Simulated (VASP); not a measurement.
# SnO in VASP: notebook

The runs below take SnO through single point, with PBE+D3(BJ).

Program: VASP 6.6.1. These are calculated values, not measurements. Logs are shortened: lines on timing, memory, paths and dates and some standing lists are left out, and cuts for length are marked.

## 1. The cell of the first run

The cell holds a slab with vacuum, 8 atoms: a = 3.820 Å, b = 3.820 Å, c = 22.226 Å, α = 90.00°, β = 90.00°, γ = 90.00°.

## 2. Single point, PBE+D3(BJ) (layers slid over each other)

INCAR reads:

```
SYSTEM = SnO
PREC     = Accurate       ! precision mode
ENCUT    = 520            ! plane-wave cutoff, eV
EDIFF    = 1E-6           ! SCF threshold, eV
ISMEAR   = 0              ! smearing method
SIGMA    = 0.05           ! smearing width, eV
LREAL    = .FALSE.        ! projectors in reciprocal space
LASPH    = .TRUE.         ! aspherical terms in the spheres
NELM     = 120            ! most SCF steps
ALGO     = Normal         ! electronic algorithm
ISIF     = 2              ! what is computed and relaxed
LWAVE    = .FALSE.        ! write WAVECAR
LCHARG   = .FALSE.        ! write CHGCAR
LDIPOL   = .TRUE.       
IDIPOL   = 3            
DIPOL    = 0.5 0.5 0.399
GGA      = PE             ! functional
IVDW     = 12             ! dispersion correction
NBANDS   = 50             ! bands
GGA_COMPAT= .FALSE.      
NELMDL   = -8
```

KPOINTS reads:

```
regular mesh
0
G
  7 7 1
  0 0 0
```

POSCAR reads:

```
SnO
1.0
    3.8201713480      0.0000000000      0.0000000000
    0.0000000000      3.8201713480      0.0000000000
    0.0000000000      0.0000000000     22.2260704682
Sn O
4 4
Direct
    0.5000000000      0.0000000000      0.2024649389
    0.0000000000      0.5000000000      0.3087831132
    0.1250000000      0.6250000000      0.4887519478
   -0.3750000000      1.1250000000      0.5950701221
    0.0000000000      0.0000000000      0.2556240261
    0.5000000000      0.5000000000      0.2556240261
   -0.3750000000      0.6250000000      0.5419110350
    0.1250000000      1.1250000000      0.5419110350
```

Potentials or basis: VASP PAW PBE potentials, release 64 (Sn_d, O).

The run is started by

```console
$ cat potpaw_PBE.64/Sn_d/POTCAR potpaw_PBE.64/O/POTCAR > POTCAR
$ mpirun -np 1 vasp_std > vasp.out
```

OUTCAR:

```text
SYSTEM = SnO
   PREC = Accurate
   ENCUT = 520
   EDIFF = 1E-6
   ISMEAR = 0
   LREAL = .FALSE.
   LASPH = .TRUE.
   NELM = 120
   ISIF = 2
   GGA = PE
   IVDW = 12
   NELMDL = -8
 IVDW          = 12

 ion  position               nearest neighbor table
   1  0.500  0.000  0.202-   5 2.25   6 2.25   6 2.25   5 2.25   2 3.59   2 3.59   2 3.59   2 3.59

   2  0.000  0.500  0.309-   5 2.25   6 2.25   5 2.25   6 2.25   1 3.59   1 3.59   1 3.59   1 3.59

   3  0.125  0.625  0.489-   7 2.25   8 2.25   8 2.25   7 2.25   4 3.59   4 3.59   4 3.59   4 3.59

   4  0.625  0.125  0.595-   7 2.25   8 2.25   7 2.25   8 2.25   3 3.59   3 3.59   3 3.59   3 3.59

   5  0.000  0.000  0.256-   2 2.25   2 2.25   1 2.25   1 2.25
   6  0.500  0.500  0.256-   2 2.25   2 2.25   1 2.25   1 2.25
   7  0.625  0.625  0.542-   4 2.25   4 2.25   3 2.25   3 2.25
   8  0.125  0.125  0.542-   4 2.25   4 2.25   3 2.25   3 2.25

  LATTYP: Found a simple tetragonal cell.
 ALAT       =     3.8201713480
 C/A-ratio  =     5.8180820815

  Lattice vectors:

 A1 = (   3.8201713480,   0.0000000000,   0.0000000000)
 A2 = (   0.0000000000,   3.8201713480,   0.0000000000)
 A3 = (   0.0000000000,   0.0000000000,  22.2260704682)

Analysis of symmetry for initial positions (statically):
=====================================================================
 Subroutine PRICEL returns:
 Original cell was already a primitive cell.

 Routine SETGRP: Setting up the symmetry group for a
 simple tetragonal supercell.

 Subroutine GETGRP returns: Found  4 space group operations
 (whereof  1 operations were pure point group operations)
 out of a pool of 16 trial point group operations.

The static configuration has the point symmetry C_1 .
 The point group associated with its full space group is C_2h.

Analysis of symmetry for dynamics (positions and initial velocities):
=====================================================================
 Subroutine PRICEL returns:
 Original cell was already a primitive cell.

 Routine SETGRP: Setting up the symmetry group for a
 simple tetragonal supercell.

 Subroutine GETGRP returns: Found  4 space group operations
 (whereof  1 operations were pure point group operations)
 out of a pool of 16 trial point group operations.

The dynamic configuration has the point symmetry C_1 .
[... 112 lines left out ...]
   TEBEG  =    0.0;   TEEND  =   0.0 temperature during run
   PSTRESS=    0.0 pullay stress
   NELECT =      80.0000    total number of electrons
   NUPDOWN=      -1.0000    fix difference up-down
   EMIN   =  10.00;   EMAX   =-10.00  energy-range for DOS
   EFERMI =   0.00;   METHOD = LEGACY
   ISMEAR =     0;   SIGMA  =   0.05  broadening in eV -4-tet -1-fermi 0-gaus
   EFERMI_NEDOS =   21; number of points for ismear=-14 and -15
   IALGO  =     38    algorithm
   IMIX   =      4    mixing-type and parameters
     AMIX     =   0.40;   BMIX     =  1.00
     AMIX_MAG =   1.60;   BMIX_MAG =  1.00
  volume/ion in A,a.u.               =      40.55       273.61
  Fermi-wavevector in a.u.,A,eV,Ry     =   1.026665  1.940115 14.341095  1.054041
  Thomas-Fermi vector in A             =   2.160570
   LORBIT       =      0    0 simple, 1 ext, 2 COOP (PROOUT), +10 PAW based schemes
   GGA     = PE    functional components
   LHFCALC =     F    Hartree Fock is set to
   AEXX    =    0.0000 exact exchange contribution
   IVDW    =    12    specifies the selected vdW correction
   LEPSILON=     F    determine dielectric tensor
   LRPA    =     F    only Hartree local field effects (RPA)
 non-spin polarized calculation
 Gauss-broadening in eV      SIGMA  =   0.05
  energy-cutoff  :      520.00
  volume of cell :      324.36
 maximum number of plane-waves:      8769
   NGX = 15   NGY = 15   NGZ = 83

 dipolmoment           0.000000      0.000000     -0.000002 electrons x Angstroem

 number of electron      79.9999971 magnetization

 dipolmoment           0.000000      0.000000      0.000000 electrons x Angstroem

 Free energy of the ion-electron system (eV)
  ---------------------------------------------------
  ext. energy  EPLUGINS =         0.00000000
  ---------------------------------------------------
  free energy    TOTEN  =       -45.10180404 eV

  energy without entropy =      -45.10180404  energy(sigma->0) =      -45.10180404

 E-fermi :   0.1584     XC(G=0):  -5.2885

 val. band max:       -0.1113223516   @ k =  -0.1429   0.1429   0.0000
 cond. band min:       2.1834409073   @ k =   0.4286   0.0000   0.0000
 fundamental gap:      2.2947632590
 Fermi energy:         0.1583508102

 k-point     1 :       0.0000    0.0000    0.0000
  band No.  band energies     occupation
      1     -21.0397      2.00000
      2     -21.0396      2.00000
      3     -20.6792      2.00000
      4     -20.6791      2.00000
      5     -20.6430      2.00000
      6     -20.6428      2.00000
[... 837 lines left out ...]
     49       5.8712      0.00000
     50       6.2010      0.00000

------------------------ aborting loop because EDIFF is reached ----------------------------------------

 vacuum level on the upper side and lower side of the slab       (xc-potential included)        -0.144        -0.144

 Edisp (eV)   -1.25393

 E8    (eV) :    -0.5541

  FORCE on cell =-STRESS in cart. coord.  units (eV):
  Direction    XX          YY          ZZ          XY          YZ          ZX
  --------------------------------------------------------------------------------------
  -------------------------------------------------------------------------------------
  Total       0.32150     0.32150     0.67418     0.02432     0.28814     0.28814
  in kB       1.58807     1.58807     3.33011     0.12012     1.42328     1.42327
  external pressure =        2.17 kB  Pullay stress =        0.00 kB

 VOLUME and BASIS-vectors are now :
 -----------------------------------------------------------------------------
  energy-cutoff  :      520.00
  volume of cell :      324.36
      direct lattice vectors                 reciprocal lattice vectors
     3.820171348  0.000000000  0.000000000     0.261768363  0.000000000  0.000000000
     0.000000000  3.820171348  0.000000000     0.000000000  0.261768363  0.000000000
     0.000000000  0.000000000 22.226070468     0.000000000  0.000000000  0.044992209

 POSITION                                       TOTAL-FORCE (eV/Angst)
 -----------------------------------------------------------------------------------
      1.91009      0.00000      4.50000        -0.005382     -0.005382     -0.082209
      0.00000      1.91009      6.86304        -0.033783     -0.033783     -0.018815
      0.47752      2.38761     10.86304         0.033783      0.033783      0.018815
      2.38761      0.47752     13.22607         0.005382      0.005382      0.082209
      0.00000      0.00000      5.68152         0.010800     -0.027440     -0.002822
      1.91009      1.91009      5.68152        -0.027440      0.010800     -0.002822
      2.38761      2.38761     12.04455         0.027440     -0.010800      0.002822
      0.47752      0.47752     12.04455        -0.010800      0.027440      0.002822
 -----------------------------------------------------------------------------------
    total drift:                               -0.000000     -0.000000     -0.000006

  FREE ENERGIE OF THE ION-ELECTRON SYSTEM (eV)
  ---------------------------------------------------
  free  energy   TOTEN  =       -46.3557308175 eV

  energy  without entropy=      -46.3557308175  energy(sigma->0) =      -46.35573082

 vacuum level on the upper side and lower side of the slab         4.818         4.818
```

Wall time 8.2 min (1 thread of Oxide Virtual Turin-like, shared host); peak memory 0.41 GiB.

What came out:

| Property | Result |
| --- | --- |
| Free energy | -46.3557 eV |
| Largest force | 0.083 eV/Å |
| Band gap on the k mesh | 2.29 eV (least direct gap 2.50 eV) |
| Dispersion energy per atom | -0.157 eV |

Forces in eV/Å, atoms in the order of the input:
```
Sn  -0.005 -0.005 -0.082
Sn  -0.034 -0.034 -0.019
Sn   0.034  0.034  0.019
Sn   0.005  0.005  0.082
O    0.011 -0.027 -0.003
O   -0.027  0.011 -0.003
O    0.027 -0.011  0.003
O   -0.011  0.027  0.003
```

Levels at points of the mesh, in eV from the valence-band top:
```csv
k point,band 36,band 37,band 38,band 39,band 40,band 41,band 42,band 43,band 44,band 45
"(0.00, 0.00, 0.00)",-2.02,-2.02,-2.02,-0.75,-0.04,2.46,2.79,2.79,3.86,4.81
```

Caveat: the cell differs from its parent crystal (layers slid over each other); spin-orbit coupling is left out, which moves the levels of the heavy elements.

(Continued in part 2 of 2.)
